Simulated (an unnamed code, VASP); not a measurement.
# MnO2 in VASP and in the unnamed code

File INCAR:

```
SYSTEM = MnO2
ALGO = Normal
EDIFF = 1E-7
ENCUT = 520
GGA = PS
ISIF = 2
ISMEAR = -1
ISPIN = 2
LASPH = .True.
LCHARG = .False.
LDAU = .True.
LDAUJ = 0.9 0
LDAUL = 2 -1
LDAUPRINT = 1
LDAUTYPE = 1
LDAUU = 6.9 0
LMAXMIX = 4
LORBIT = 11
LREAL = .False.
LWAVE = .False.
MAGMOM = 4 0 0
NBANDS = 24
NELM = 150
PREC = Accurate
SIGMA = 0.1
```

Contents of KPOINTS:

```
k-points
0
Gamma
  12 12 12
  0 0 0
```

File POSCAR:

```
MnO2
1.0
    1.4164307770      0.8177763614      4.5454097418
   -1.4164307770      0.8177763614      4.5454097418
    0.0000000000     -1.6355527228      4.5454097418
Mn O
1 2
Direct
    0.0000000000      0.0000000000      0.0000000000
    0.2643640000      0.2643640000      0.2643640000
    0.7356360000      0.7356360000      0.7356360000
```

Input for the unnamed code:

```yaml
crystal:
  lattice:
    - [1.416430776999056, 0.8177763614071069, 4.545409741759925]
    - [-1.416430776999056, 0.8177763614071069, 4.545409741759925]
    - [0.0, -1.6355527228142137, 4.545409741759925]
  atoms:
    - { symbol: Mn, position: [0.0, 0.0, 0.0], spin: 4.0 }
    - { symbol: O, position: [0.264364, 0.264364, 0.264364] }
    - { symbol: O, position: [0.735636, 0.735636, 0.735636] }
basis:
  ecutwfc: 510.0
kpoints:
  mp_grid:
    grid: [12, 12, 12]
hamiltonian:
  xc: pbesol
  hubbard:
    - { species: Mn, l: d, u: 6.9, j: 0.9 }
magnetization:
  spin_polarized: true
scf:
  convergence:
    dr2_threshold: 1.0e-09
  occupations:
    method: fermi_dirac
output:
  stress: true
```

Alike in both runs: task single point; functional PBEsol; k mesh 12 × 12 × 12; collinear spin; Hubbard terms Mn d U = 6.9 eV, J = 0.9 eV.

```csv
,VASP,unnamed code
version,VASP 6.6.1,unnamed code
potentials or method,"VASP PAW PBE potentials, release 64 (Mn_pv, O), cutoff 520 eV","plane waves, PAW"
occupations,"fermi-dirac, width 0.1 eV",fermi-dirac
valence electrons in the cell,25,27
```

VASP gave:

| Item | Value |
| --- | --- |
| pressure (GPa) | 10.9 |
| traceless stress, the component that is largest in VASP (GPa) | -3.83 |
| net moment per atom (μB) | 1.00 |
| size of the moment on the site where the two differ most (μB) | 3.13 |

Estimate the unnamed code's values.

pressure (GPa): 10.9; traceless stress, the component that is largest in VASP (GPa): -4.48; net moment per atom (μB): 1.00; size of the moment on the site where the two differ most (μB): 2.74.

VASP's potentials were made for PBE, not for PBEsol. Site moments also hang on the region over which each program counts them. The programs project onto different local orbitals, so the same U acts differently, and such runs can settle in different states. VASP's potentials hold 25 valence electrons a cell and the unnamed code's 27, so a difference there can come from the potentials and not from the codes. The unnamed code's warnings: stress scf threshold loose.
